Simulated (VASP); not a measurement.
# H2 in VASP: single point with r2SCAN

Aim: the single point of H2 with r2SCAN.

Program: VASP 6.6.1. These are calculated values, not measurements. Logs are shortened: lines on timing, memory, paths and dates and some standing lists are left out, and cuts for length are marked.

## 1. The cell of the first run

The cell holds a molecule in a box, 2 atoms: a = 10.000 Å, b = 10.000 Å, c = 10.000 Å, α = 90.00°, β = 90.00°, γ = 90.00°.

## 2. Single point, r2SCAN

The input, POSCAR:

```
H
1.0
   10.0000000000      0.0000000000      0.0000000000
    0.0000000000     10.0000000000      0.0000000000
    0.0000000000      0.0000000000     10.0000000000
H
2
Direct
    0.5000000000      0.5000000000      0.4530000000
    0.5000000000      0.5000000000      0.5470000000
```

The input, INCAR.step1:

```
SYSTEM = H
ALGO = Normal
EDIFF = 1E-5
ENCUT = 440
GGA = PE
GGA_COMPAT = .False.
ISMEAR = 0
LASPH = .True.
LCHARG = .False.
LREAL = .False.
LWAVE = .True.
NBANDS = 8
NELM = 120
NELMDL = -8
PREC = Accurate
SIGMA = 0.02
```

The input, INCAR.step2:

```
SYSTEM = H
ALGO = Normal
EDIFF = 1E-6
ENCUT = 440
GGA_COMPAT = .False.
ISIF = 2
ISMEAR = 0
ISTART = 1
LASPH = .True.
LCHARG = .False.
LMIXTAU = .True.
LREAL = .False.
LWAVE = .False.
METAGGA = R2SCAN
NBANDS = 8
NELM = 120
PREC = Accurate
SIGMA = 0.02
```

The input, KPOINTS:

```
k-points
0
Gamma
  1 1 1
  0 0 0
```

Potentials or basis: VASP PAW PBE potentials, release 64 (H).

Launch:

```sh
$ cat potpaw_PBE.64/H/POTCAR > POTCAR
$ cp INCAR.step1 INCAR
$ mpirun -np 1 vasp_gam > vasp.out
$ cp INCAR.step2 INCAR
$ mpirun -np 1 vasp_gam > vasp.out
```

OUTCAR:

```text
SYSTEM = H
   EDIFF = 1E-6
   ENCUT = 440
   ISIF = 2
   ISMEAR = 0
   ISTART = 1
   LASPH = .True.
   LREAL = .False.
   METAGGA = R2SCAN
   NELM = 120
   PREC = Accurate

 ion  position               nearest neighbor table
   1  0.500  0.500  0.453-
   2  0.500  0.500  0.547-

  LATTYP: Found a simple cubic cell.
 ALAT       =    10.0000000000

  Lattice vectors:

 A1 = (  10.0000000000,   0.0000000000,   0.0000000000)
 A2 = (   0.0000000000,  10.0000000000,   0.0000000000)
 A3 = (   0.0000000000,   0.0000000000,  10.0000000000)

Analysis of symmetry for initial positions (statically):
=====================================================================
 Subroutine PRICEL returns:
 Original cell was already a primitive cell.

 Routine SETGRP: Setting up the symmetry group for a
 simple cubic supercell.

 Subroutine GETGRP returns: Found 16 space group operations
 (whereof 16 operations were pure point group operations)
 out of a pool of 48 trial point group operations.

The static configuration has the point symmetry D_4h.

Analysis of symmetry for dynamics (positions and initial velocities):
=====================================================================
 Subroutine PRICEL returns:
 Original cell was already a primitive cell.

 Routine SETGRP: Setting up the symmetry group for a
 simple cubic supercell.

 Subroutine GETGRP returns: Found 16 space group operations
 (whereof 16 operations were pure point group operations)
 out of a pool of 48 trial point group operations.

The dynamic configuration has the point symmetry D_4h.

 Subroutine INISYM returns: Found 16 space group operations
 (whereof 16 operations are pure point group operations),
 and found     1 'primitive' translations

----------------------------------------------------------------------------------------

                                     Primitive cell

  volume of cell :    1000.0000

  direct lattice vectors                    reciprocal lattice vectors
    10.000000000  0.000000000  0.000000000     0.100000000  0.000000000  0.000000000
     0.000000000 10.000000000  0.000000000     0.000000000  0.100000000  0.000000000
     0.000000000  0.000000000 10.000000000     0.000000000  0.000000000  0.100000000

  length of vectors
[... 52 lines left out ...]
   ISPIN  =      1    spin polarized calculation?
   LNONCOLLINEAR =      F non collinear calculations
   LSORBIT =      F    spin-orbit coupling
   LASPH  =      T    aspherical Exc in radial PAW
   ENCUT  =  440.0 eV  32.34 Ry    5.69 a.u.  17.10 17.10 17.10*2*pi/ulx,y,z
   NELM   =    120;   NELMIN=  2; NELMDL=  0     # of ELM steps
   EDIFF  = 0.1E-05   stopping-criterion for ELM
   LREAL  =      F    real-space projection
   EDIFFG = 0.1E-04   stopping-criterion for IOM
   NSW    =      0    number of steps for IOM
   IBRION =     -1    ionic relax: 0-MD 1-quasi-New 2-CG
   NFREE  =      0    steps in history (QN), initial steepest desc. (CG)
   ISIF   =      2    stress and relaxation
   ISYM   =      2    0-nonsym 1-usesym 2-fastsym
   POTIM  = 0.5000    time-step for ionic-motion
   TEBEG  =    0.0;   TEEND  =   0.0 temperature during run
   PSTRESS=    0.0 pullay stress
   NELECT =       2.0000    total number of electrons
   NUPDOWN=      -1.0000    fix difference up-down
   EMIN   =  10.00;   EMAX   =-10.00  energy-range for DOS
   EFERMI =   0.00;   METHOD = LEGACY
   ISMEAR =     0;   SIGMA  =   0.02  broadening in eV -4-tet -1-fermi 0-gaus
   EFERMI_NEDOS =   21; number of points for ismear=-14 and -15
   IALGO  =     38    algorithm
   IMIX   =      4    mixing-type and parameters
     AMIX     =   0.40;   BMIX     =  1.00
     AMIX_MAG =   1.60;   BMIX_MAG =  1.00
  volume/ion in A,a.u.               =     500.00      3374.17
  Fermi-wavevector in a.u.,A,eV,Ry     =   0.206261  0.389778  0.578844  0.042544
  Thomas-Fermi vector in A             =   0.968418
   LORBIT       =      0    0 simple, 1 ext, 2 COOP (PROOUT), +10 PAW based schemes
   METAGGA = R2SCAN    functional components
   LHFCALC =     F    Hartree Fock is set to
   AEXX    =    0.0000 exact exchange contribution
   IVDW    =     0    specifies the selected vdW correction
   LEPSILON=     F    determine dielectric tensor
   LRPA    =     F    only Hartree local field effects (RPA)
 non-spin polarized calculation
 Gauss-broadening in eV      SIGMA  =   0.02
  energy-cutoff  :      440.00
  volume of cell :     1000.00
 maximum number of plane-waves:     10432
 NGX is ok and might be reduce to    70

 number of electron       2.0000001 magnetization

 Free energy of the ion-electron system (eV)
  ---------------------------------------------------
  ext. energy  EPLUGINS =         0.00000000
  ---------------------------------------------------
  free energy    TOTEN  =        -6.42084805 eV

  energy without entropy =       -6.42084805  energy(sigma->0) =       -6.42084805

 E-fermi :  -9.7812     XC(G=0):  -0.1584

 val. band max:       -9.8882760668   @ k =   0.0000   0.0000   0.0000
 cond. band min:       0.0954328063   @ k =   0.0000   0.0000   0.0000
 fundamental gap:      9.9837088731
 Fermi energy:        -9.7812249704

 k-point     1 :       0.0000    0.0000    0.0000
  band No.  band energies     occupation
      1      -9.8883      2.00000
      2       0.0954      0.00000
      3       0.1746      0.00000
      4       1.4335      0.00000
      5       1.4335      0.00000
      6       1.5149      0.00000
      7       1.5297      0.00000
      8       1.8434      0.00000

------------------------ aborting loop because EDIFF is reached ----------------------------------------

  FORCE on cell =-STRESS in cart. coord.  units (eV):
  Direction    XX          YY          ZZ          XY          YZ          ZX
  --------------------------------------------------------------------------------------
  -------------------------------------------------------------------------------------
  Total       -0.0649540     -0.0649540     -3.8285709      0.0000000      0.0000000      0.0000000
  in kB       -0.1040678     -0.1040678     -6.1340495      0.0000000      0.0000000      0.0000000
  external PRESSURE =      -2.1140617 kB  Pullay stress =       0.0000000 kB

 VOLUME and BASIS-vectors are now :
 -----------------------------------------------------------------------------
  energy-cutoff  :      440.00
  volume of cell :     1000.00
      direct lattice vectors                 reciprocal lattice vectors
    10.000000000  0.000000000  0.000000000     0.100000000  0.000000000  0.000000000
     0.000000000 10.000000000  0.000000000     0.000000000  0.100000000  0.000000000
     0.000000000  0.000000000 10.000000000     0.000000000  0.000000000  0.100000000

 POSITION                                       TOTAL-FORCE (eV/Angst)
 -----------------------------------------------------------------------------------
      5.00000      5.00000      4.53000         0.000000      0.000000      4.018078
      5.00000      5.00000      5.47000         0.000000     -0.000000     -4.018078
 -----------------------------------------------------------------------------------
    total drift:                                0.000000      0.000000      0.000000

  FREE ENERGIE OF THE ION-ELECTRON SYSTEM (eV)
  ---------------------------------------------------
  free  energy   TOTEN  =        -6.4208480485 eV

  energy  without entropy=       -6.4208480485  energy(sigma->0) =       -6.42084805
```

OSZICAR.step1:

```text
N       E                     dE             d eps       ncg     rms          rms(c)
DAV:   1     0.997766164363E+00    0.99777E+00   -0.44421E+02    16   0.112E+02
DAV:   2    -0.662752763066E+01   -0.76253E+01   -0.76253E+01    24   0.232E+01
DAV:   3    -0.670977081472E+01   -0.82243E-01   -0.82243E-01    24   0.415E+00
DAV:   4    -0.670981759585E+01   -0.46781E-04   -0.46781E-04    16   0.117E-01
DAV:   5    -0.670981785571E+01   -0.25986E-06   -0.25986E-06    16   0.960E-03
DAV:   6    -0.670981785812E+01   -0.24153E-08   -0.24165E-08    16   0.815E-04
DAV:   7    -0.670981785815E+01   -0.23761E-10   -0.24890E-10     8   0.933E-05
DAV:   8    -0.670981785815E+01   -0.29843E-11   -0.48068E-11     8   0.381E-05    0.312E+00
DAV:   9    -0.647548136185E+01    0.23434E+00   -0.11425E-01    16   0.910E-01    0.174E+00
DAV:  10    -0.633616363631E+01    0.13932E+00   -0.28519E-01    16   0.145E+00    0.213E-01
DAV:  11    -0.633809496110E+01   -0.19313E-02   -0.30781E-03    16   0.164E-01    0.149E-01
DAV:  12    -0.633625745340E+01    0.18375E-02   -0.23115E-03    16   0.128E-01    0.291E-02
DAV:  13    -0.633827386735E+01   -0.20164E-02   -0.78937E-04    16   0.714E-02    0.188E-02
DAV:  14    -0.633863392961E+01   -0.36006E-03   -0.13645E-05    24   0.147E-02    0.108E-02
DAV:  15    -0.634009609796E+01   -0.14622E-02   -0.36265E-04    16   0.490E-02    0.611E-03
DAV:  16    -0.634024993980E+01   -0.15384E-03   -0.64111E-06    16   0.769E-03    0.808E-03
DAV:  17    -0.634031745305E+01   -0.67513E-04   -0.67456E-06    16   0.649E-03    0.226E-03
DAV:  18    -0.634033822495E+01   -0.20772E-04   -0.10663E-06    16   0.267E-03    0.826E-04
DAV:  19    -0.634034083971E+01   -0.26148E-05   -0.11843E-07    16   0.976E-04
   1 F= -.63403408E+01 E0= -.63403408E+01  d E =-.222850E-12
```

It took 2.6 min on 1 thread of Intel Xeon (Emerald Rapids), shared host; peak memory 0.69 GiB.

What came out:

```
Free energy                     : -6.4208 eV
Largest force                   : 4.018 eV/Å
Gap between the frontier levels : 9.98 eV
```

Forces in eV/Å, atoms in the order of the input:
```
H    0.000  0.000  4.018
H    0.000  0.000 -4.018
```

Caveat: the PAW data sets were made with another functional, which shifts forces and pressure a little.
